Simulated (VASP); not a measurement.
# Si5S (P6/mmm) in VASP: notebook

The runs below take Si5S through relaxation of cell and atoms, with PBE.

All numbers are computed with VASP 6.6.1; they aren't measurements. Logs are shortened: lines on timing, memory, paths and dates and some standing lists are left out, and cuts for length are marked.

## (1) The cell of the first run

It takes space group P6/mmm (No. 191, hexagonal). Conventional cell: a = 5.150 Å, b = 5.150 Å, c = 4.721 Å, α = 90.00°, β = 90.00°, γ = 120.00°. Within 3.1 Å of Si (site symmetry -6m2) lie 5 Si at 2.36 to 2.97 Å and 3 S at 2.97 Å. Si (site symmetry -6m2) has 8 Si at 2.36 to 2.97 Å within 3.1 Å. Si (site symmetry 6/mmm) has 2 S at 2.36 Å and 6 Si at 2.97 Å within 3.1 Å. S (site symmetry 6/mmm) has 8 Si at 2.36 to 2.97 Å within 3.1 Å.

The cell was generated, and may not be a known phase.

## (2) Relaxation of cell and atoms, PBE

File INCAR:

```
ALGO     = Normal         # electronic algorithm
EDIFF    = 1E-7           # SCF threshold, eV
EDIFFG   = -0.04          # ionic threshold
ENCUT    = 600            # plane-wave cutoff, eV
GGA      = PE             # functional
IBRION   = 2              # ionic algorithm
ISIF     = 3              # what is computed and relaxed
ISMEAR   = 0              # smearing method
LASPH    = True           # aspherical terms in the spheres
LCHARG   = False          # write CHGCAR
LREAL    = False          # projectors in reciprocal space
LWAVE    = False          # write WAVECAR
NELM     = 60             # most SCF steps
NSW      = 90             # ionic steps
PREC     = Accurate       # precision mode
SIGMA    = 0.1            # smearing width, eV
```

File KPOINTS:

```
k-points
0
Gamma
  6 6 4
```

File POSCAR:

```
Si5S
1.0
    5.1498628400      0.0000000000      0.0000000000
   -2.5749314200      4.4599120500      0.0000000000
    0.0000000000      0.0000000000      4.7210618400
Si S
5 1
Direct
    0.3333333300      0.6666666700      0.5000000000
    0.6666666700      0.3333333300      0.5000000000
    0.3333333300      0.6666666700      0.0000000000
    0.6666666700      0.3333333300      0.0000000000
    0.0000000000      0.0000000000      0.0000000000
    0.0000000000      0.0000000000      0.5000000000
```

Potentials or basis: VASP PAW PBE potentials, release 64 (Si, S).

Launch:

```bash
cat potpaw_PBE.64/Si/POTCAR potpaw_PBE.64/S/POTCAR > POTCAR
mpirun -np 1 vasp_std > vasp.out
```

OUTCAR:

```text
EDIFF = 1E-7
   EDIFFG = -0.04
   ENCUT = 600
   GGA = PE
   IBRION = 2
   ISIF = 3
   ISMEAR = 0
   LASPH = True
   LREAL = False
   NELM = 60
   NSW = 90
   PREC = Accurate

 ion  position               nearest neighbor table
   1  0.333  0.667  0.500-   3 2.36   3 2.36   2 2.97   2 2.97   2 2.97
   2  0.667  0.333  0.500-   4 2.36   4 2.36   1 2.97   1 2.97   1 2.97
   3  0.333  0.667  0.000-   1 2.36   1 2.36   5 2.97   4 2.97   4 2.97   5 2.97   5 2.97   4 2.97

   4  0.667  0.333  0.000-   2 2.36   2 2.36   5 2.97   3 2.97   3 2.97   5 2.97   5 2.97   3 2.97

   5  0.000  0.000  0.000-   6 2.36   6 2.36   3 2.97   4 2.97   4 2.97   3 2.97   4 2.97   3 2.97

   6  0.000  0.000  0.500-   5 2.36   5 2.36

  LATTYP: Found a hexagonal cell.
 ALAT       =     5.1498628400
 C/A-ratio  =     0.9167354523

  Lattice vectors:

 A1 = (   5.1498628400,   0.0000000000,   0.0000000000)
 A2 = (  -2.5749314200,   4.4599120500,   0.0000000000)
 A3 = (   0.0000000000,   0.0000000000,   4.7210618400)

Analysis of symmetry for initial positions (statically):
=====================================================================
 Subroutine PRICEL returns:
 Original cell was already a primitive cell.

 Routine SETGRP: Setting up the symmetry group for a
 hexagonal supercell.

 Subroutine GETGRP returns: Found 24 space group operations
 (whereof 24 operations were pure point group operations)
 out of a pool of 24 trial point group operations.

The static configuration has the point symmetry D_6h.

Analysis of symmetry for dynamics (positions and initial velocities):
=====================================================================
 Subroutine PRICEL returns:
 Original cell was already a primitive cell.

 Routine SETGRP: Setting up the symmetry group for a
 hexagonal supercell.

 Subroutine GETGRP returns: Found 24 space group operations
 (whereof 24 operations were pure point group operations)
 out of a pool of 24 trial point group operations.

The dynamic configuration has the point symmetry D_6h.

 Subroutine INISYM returns: Found 24 space group operations
 (whereof 24 operations are pure point group operations),
 and found     1 'primitive' translations

----------------------------------------------------------------------------------------

                                     Primitive cell

  volume of cell :     108.4330

  direct lattice vectors                    reciprocal lattice vectors
     5.149862840  0.000000000  0.000000000     0.194179929  0.112109834  0.000000000
    -2.574931420  4.459912050  0.000000000     0.000000000  0.224219668  0.000000000
     0.000000000  0.000000000  4.721061840     0.000000000  0.000000000  0.211816755

  length of vectors
     5.149862840  5.149862844  4.721061840     0.224219668  0.224219668  0.211816755

  position of ions in fractional coordinates (direct lattice)
     0.333333330  0.666666670  0.500000000
     0.666666670  0.333333330  0.500000000
     0.333333330  0.666666670  0.000000000
     0.666666670  0.333333330  0.000000000
     0.000000000  0.000000000  0.000000000
     0.000000000  0.000000000  0.500000000

  ion indices of the primitive-cell ions
   primitive index   ion index
                 1           1
                 2           2
                 3           3
                 4           4
                 5           5
                 6           6

----------------------------------------------------------------------------------------

 KPOINTS: k-points

Automatic generation of k-mesh.
 Grid dimensions read from file:
 generate k-points for:    6    6    4

 Generating k-lattice:

  Cartesian coordinates                     Fractional coordinates (reciprocal lattice)
     0.032363321  0.018684972  0.000000000     0.166666667  0.000000000  0.000000000
     0.000000000  0.037369945  0.000000000     0.000000000  0.166666667  0.000000000
     0.000000000  0.000000000  0.052954189     0.000000000  0.000000000  0.250000000

  Length of vectors
     0.037369945  0.037369945  0.052954189

  Shift w.r.t. Gamma in fractional coordinates (k-lattice)
     0.000000000  0.000000000  0.000000000

 Subroutine IBZKPT returns following result:
 ===========================================

 Found     21 irreducible k-points:

 Following reciprocal coordinates:
            Coordinates               Weight
  0.000000  0.000000  0.000000      1.000000
  0.166667  0.000000  0.000000      6.000000
  0.333333  0.000000  0.000000      6.000000
  0.500000  0.000000  0.000000      3.000000
  0.166667  0.166667  0.000000      6.000000
  0.333333  0.166667  0.000000     12.000000
[... 13 lines left out ...]
  0.333333  0.166667  0.500000     12.000000
  0.333333  0.333333  0.500000      2.000000
   k-points           NKPTS =     21   k-points in BZ     NKDIM =     21   number of bands    NBANDS=     17
   number of dos      NEDOS =    301   number of ions     NIONS =      6
   total plane-waves  NPLWV =  70560
   dimension x,y,z NGX =    42 NGY =   42 NGZ =   40
   dimension x,y,z NGXF=    84 NGYF=   84 NGZF=   80
   ions per type =               5   1
   NGX,Y,Z   is equivalent  to a cutoff of  13.56, 13.56, 14.09 a.u.
   NGXF,Y,Z  is equivalent  to a cutoff of  27.12, 27.12, 28.17 a.u.
 SYSTEM =  unknown system
   PREC   = accura    normal or accurate (medium, high low for compatibility)
   ISTART =      0    job   : 0-new  1-cont  2-samecut
   ICHARG =      2    charge: 1-file 2-atom 10-const
   ISPIN  =      1    spin polarized calculation?
   LNONCOLLINEAR =      F non collinear calculations
   LSORBIT =      F    spin-orbit coupling
   LASPH  =      T    aspherical Exc in radial PAW
   ENCUT  =  600.0 eV  44.10 Ry    6.64 a.u.  10.29 10.29  9.43*2*pi/ulx,y,z
   NELM   =     60;   NELMIN=  2; NELMDL= -5     # of ELM steps
   EDIFF  = 0.1E-06   stopping-criterion for ELM
   LREAL  =      F    real-space projection
   EDIFFG = -.4E-01   stopping-criterion for IOM
   NSW    =     90    number of steps for IOM
   IBRION =      2    ionic relax: 0-MD 1-quasi-New 2-CG
   NFREE  =      1    steps in history (QN), initial steepest desc. (CG)
   ISIF   =      3    stress and relaxation
   ISYM   =      2    0-nonsym 1-usesym 2-fastsym
   POTIM  = 0.5000    time-step for ionic-motion
   TEBEG  =    0.0;   TEEND  =   0.0 temperature during run
   PSTRESS=    0.0 pullay stress
   NELECT =      26.0000    total number of electrons
   NUPDOWN=      -1.0000    fix difference up-down
   EMIN   =  10.00;   EMAX   =-10.00  energy-range for DOS
   EFERMI =   0.00;   METHOD = LEGACY
   ISMEAR =     0;   SIGMA  =   0.10  broadening in eV -4-tet -1-fermi 0-gaus
   EFERMI_NEDOS =   21; number of points for ismear=-14 and -15
   IALGO  =     38    algorithm
   IMIX   =      4    mixing-type and parameters
     AMIX     =   0.40;   BMIX     =  1.00
     AMIX_MAG =   1.60;   BMIX_MAG =  1.00
  volume/ion in A,a.u.               =      18.07       121.96
  Fermi-wavevector in a.u.,A,eV,Ry     =   1.017057  1.921960 14.073940  1.034405
  Thomas-Fermi vector in A             =   2.150436
   LORBIT       =      0    0 simple, 1 ext, 2 COOP (PROOUT), +10 PAW based schemes
   GGA     = PE    functional components
   LHFCALC =     F    Hartree Fock is set to
   AEXX    =    0.0000 exact exchange contribution
   IVDW    =     0    specifies the selected vdW correction
   LEPSILON=     F    determine dielectric tensor
   LRPA    =     F    only Hartree local field effects (RPA)
 conjugate gradient relaxation of ions
 non-spin polarized calculation
 Gauss-broadening in eV      SIGMA  =   0.10
  energy-cutoff  :      600.00
  volume of cell :      108.43
 maximum number of plane-waves:      3666
 NGX is ok and might be reduce to    42

--------------------------------------- Ionic step        1  -------------------------------------------

 number of electron      26.0000000 magnetization

 Free energy of the ion-electron system (eV)
  ---------------------------------------------------
  ext. energy  EPLUGINS =         0.00000000
  ---------------------------------------------------
  free energy    TOTEN  =       -28.03006154 eV

  energy without entropy =      -28.01141631  energy(sigma->0) =      -28.02073892

------------------------ aborting loop because EDIFF is reached ----------------------------------------

  FORCE on cell =-STRESS in cart. coord.  units (eV):
  Direction    XX          YY          ZZ          XY          YZ          ZX
  --------------------------------------------------------------------------------------
  -------------------------------------------------------------------------------------
  Total       -9.4741467     -9.4741467      5.2355278      0.0000000      0.0000000     -0.0000000
  in kB     -139.9874304   -139.9874306     77.3587441      0.0000000      0.0000000     -0.0000000
  external PRESSURE =     -67.5387056 kB  Pullay stress =       0.0000000 kB

 VOLUME and BASIS-vectors are now :
 -----------------------------------------------------------------------------
  energy-cutoff  :      600.00
  volume of cell :      108.43
      direct lattice vectors                 reciprocal lattice vectors
     5.149862840  0.000000000  0.000000000     0.194179929  0.112109834  0.000000000
    -2.574931420  4.459912050  0.000000000     0.000000000  0.224219668  0.000000000
     0.000000000  0.000000000  4.721061840     0.000000000  0.000000000  0.211816755
[... 201 lines left out ...]
 POSITION                                       TOTAL-FORCE (eV/Angst)
 -----------------------------------------------------------------------------------
     -0.00000      2.65308      2.48627         0.000000     -0.000000     -0.000000
      2.29764      1.32654      2.48627        -0.000000      0.000000      0.000000
     -0.00000      2.65308      0.00000         0.000000     -0.000000     -0.000000
      2.29764      1.32654      0.00000        -0.000000      0.000000     -0.000000
      4.59527      0.00000      0.00000        -0.000000     -0.000000     -0.000000
      4.59527     -0.00000      2.48627        -0.000000      0.000000     -0.000000
 -----------------------------------------------------------------------------------
    total drift:                               -0.000000     -0.000000      0.000000

  FREE ENERGIE OF THE ION-ELECTRON SYSTEM (eV)
  ---------------------------------------------------
  free  energy   TOTEN  =       -29.2569426511 eV

  energy  without entropy=      -29.2449646727  energy(sigma->0) =      -29.25095366

--------------------------------------- Ionic step        7  -------------------------------------------

 number of electron      26.0000001 magnetization

 Free energy of the ion-electron system (eV)
  ---------------------------------------------------
  ext. energy  EPLUGINS =         0.00000000
  ---------------------------------------------------
  free energy    TOTEN  =       -29.25756509 eV

  energy without entropy =      -29.24520963  energy(sigma->0) =      -29.25138736

 E-fermi :   9.2504     XC(G=0): -10.9737

 val. band max:        9.2062340039   @ k =   0.1667   0.1667   0.0000
 cond. band min:       9.2543274918   @ k =   0.3333   0.1667   0.2500
 fundamental gap:      0.0480934879
 Fermi energy:         9.2503785918

 k-point     1 :       0.0000    0.0000    0.0000
  band No.  band energies     occupation
      1      -6.3037      2.00000
      2      -1.8881      2.00000
      3       1.5811      2.00000
      4       1.6153      2.00000
      5       3.4109      2.00000
      6       3.4950      2.00000
[... 9 lines left out ...]
     16       8.5878      2.00000
     17       9.9832      0.00000
[... 420 lines left out ...]
 POSITION                                       TOTAL-FORCE (eV/Angst)
 -----------------------------------------------------------------------------------
     -0.00000      2.65894      2.48232        -0.000000      0.000000      0.000000
      2.30271      1.32947      2.48232         0.000000     -0.000000     -0.000000
     -0.00000      2.65894      0.00000         0.000000     -0.000000      0.000000
      2.30271      1.32947      4.96463        -0.000000      0.000000      0.000000
     -2.30271      3.98841     -0.00000        -0.000000      0.000000      0.000000
     -2.30271      3.98841      2.48232        -0.000000     -0.000000      0.000000
 -----------------------------------------------------------------------------------
    total drift:                                0.000000     -0.000000      0.000000

  FREE ENERGIE OF THE ION-ELECTRON SYSTEM (eV)
  ---------------------------------------------------
  free  energy   TOTEN  =       -29.2575650852 eV

  energy  without entropy=      -29.2452096253  energy(sigma->0) =      -29.25138736

 reached required accuracy - stopping structural energy minimisation
```

Wall time 1.7 min (1 thread of Intel Xeon 6975P-C (Granite Rapids), shared host); peak memory 0.27 GiB.

Results:

```
Free energy                           : -29.2576 eV
Relaxed volume                        : 15.20 Å³/atom
Relaxed cell                          : a = 4.605 Å, b = 4.605 Å, c = 4.965 Å, α = 90.00°, β = 90.00°, γ = 120.00°
Space group after relaxing (to 0.1 Å) : P6/mmm (No. 191)
Energy gained by relaxing             : 204.6 meV/atom
Ionic steps                           : 7
Pressure after relaxing               : 0.0 GPa
Band gap on the k mesh                : zero (bands 13 and 14 overlap by 4.26 eV)
```

The path:
| step | energy change (eV) | largest force (eV/Å) | pressure (GPa) | volume (Å³) |
| --- | --- | --- | --- | --- |
| 1 | 0.0000 | 0.0000 | -6.75 | 108.43 |
| 2 | -1.1051 | 0.0000 | -4.03 | 96.44 |
| 3 | -1.2242 | 0.0000 | -0.97 | 92.05 |
| 4 | -1.2242 | 0.0000 | -0.65 | 91.72 |
| 5 | -1.2261 | 0.0000 | 0.68 | 90.53 |
| 6 | -1.2269 | 0.0000 | 0.22 | 90.94 |
| 7 | -1.2275 | 0.0000 | -0.03 | 91.19 |

Final structure:
```
Si S
1.0
     4.60542    0.00000    0.00000
    -2.30271    3.98841    0.00000
     0.00000    0.00000    4.96463
Si S
5 1
Direct
  0.33333 0.66667 0.50000
  0.66667 0.33333 0.50000
  0.33333 0.66667 0.00000
  0.66667 0.33333 0.00000
  0.00000 0.00000 0.00000
  0.00000 0.00000 0.50000
```

Levels at points of the mesh, in eV from the Fermi level:
```csv
k point,band 9,band 10,band 11,band 12,band 13,band 14,band 15,band 16,band 17
"(0.00, 0.00, 0.00)",-4.41,-2.95,-1.90,-1.90,-1.71,-1.13,-0.66,-0.66,0.73
"(0.50, 0.00, 0.00)",-3.66,-3.01,-2.74,-0.97,0.44,0.82,1.64,2.03,3.33
"(0.00, 0.00, 0.50)",-3.24,-3.24,-3.22,-3.22,-3.02,-3.02,-2.06,-1.20,3.65
"(0.50, 0.00, 0.50)",-2.00,-1.51,0.30,0.33,1.08,1.11,2.25,2.87,3.14
```

Caveat: the volume moved by over 15 % at a fixed basis, so the end points are rough.

## (3) Relaxation of cell and atoms, PBE

This run uses another cell than the first one, of 15.17 Å³/atom.

File INCAR:

```
SYSTEM = Si5S
PREC = Accurate
ENCUT = 600
EDIFF = 1E-6
ISMEAR = 0
SIGMA = 0.1
LREAL = .False.
LASPH = .True.
NELM = 60
ALGO = Normal
ISIF = 3
LWAVE = .False.
LCHARG = .False.
GGA = PE
IBRION = 2
NSW = 100
EDIFFG = -0.01
```

File KPOINTS:

```
regular mesh
0
Gamma
  12 12 8
  0 0 0
```

File POSCAR:

```
Si5S
1.0
    4.5996043706      0.0000000000      0.0000000000
   -2.2998021853      3.9833742323      0.0000000000
    0.0000000000      0.0000000000      4.9694301017
Si S
5 1
Direct
    0.3333333333      0.6666666667      0.5000000000
    0.6666666667      0.3333333333      0.5000000000
    0.3333333333      0.6666666667      0.0000000000
    0.6666666667      0.3333333333      0.0000000000
    0.0000000000      0.0000000000      0.0000000000
    0.0000000000      0.0000000000      0.5000000000
```

Potentials or basis: VASP PAW PBE potentials, release 64 (Si, S).

Launch:

```bash
cat potpaw_PBE.64/Si/POTCAR potpaw_PBE.64/S/POTCAR > POTCAR
mpirun -np 1 vasp_std > vasp.out
```

Wall time 2.5 min (1 thread of Intel Xeon 6975P-C (Granite Rapids), shared host); peak memory 0.33 GiB.

Results (log left out):

```
Free energy                           : -29.3050 eV
Relaxed volume                        : 15.31 Å³/atom
Relaxed cell                          : a = 4.652 Å, b = 4.652 Å, c = 4.903 Å, α = 90.00°, β = 90.00°, γ = 120.00°
Space group after relaxing (to 0.1 Å) : P6/mmm (No. 191)
Energy gained by relaxing             : 4.8 meV/atom
Ionic steps                           : 5
Pressure after relaxing               : 0.1 GPa
Band gap on the k mesh                : zero (bands 13 and 14 overlap by 4.25 eV)
```

Step by step:
| step | energy change (eV) | largest force (eV/Å) | pressure (GPa) | volume (Å³) |
| --- | --- | --- | --- | --- |
| 1 | 0.0000 | 0.0000 | 0.87 | 91.05 |
| 2 | -0.0288 | 0.0000 | -0.18 | 92.12 |
| 3 | -0.0288 | 0.0000 | -0.18 | 92.12 |
| 4 | -0.0288 | 0.0000 | -0.16 | 92.10 |
| 5 | -0.0289 | 0.0000 | 0.06 | 91.88 |

Final structure:
```xyz
6
Lattice="4.6518 0.0000 0.0000 -2.3259 4.0286 0.0000 0.0000 0.0000 4.9029" Properties=species:S:1:pos:R:3 pbc="T T T"
Si    0.0000    2.6857    2.4514
Si    2.3259    1.3429    2.4514
Si    0.0000    2.6857    0.0000
Si    2.3259    1.3429    4.9029
Si    0.0000    0.0000    4.9029
S     0.0000    0.0000    2.4514
```

Levels at points of the mesh, in eV from the Fermi level:
| k point | band 11 | band 12 | band 13 | band 14 | band 15 | band 16 |
| --- | --- | --- | --- | --- | --- | --- |
| (0.00, 0.00, 0.00) | -1.73 | -1.72 | -1.72 | -1.33 | -0.46 | -0.46 |
| (0.50, 0.00, 0.00) | -2.87 | -1.18 | 0.22 | 0.70 | 1.67 | 1.89 |
| (0.00, 0.00, 0.50) | -3.16 | -3.16 | -3.00 | -3.00 | -1.81 | -0.91 |
| (0.50, 0.00, 0.50) | 0.42 | 0.42 | 0.97 | 1.02 | 2.40 | 2.83 |

The gap in the log of VASP goes by the Fermi energy; the results here count the filled bands.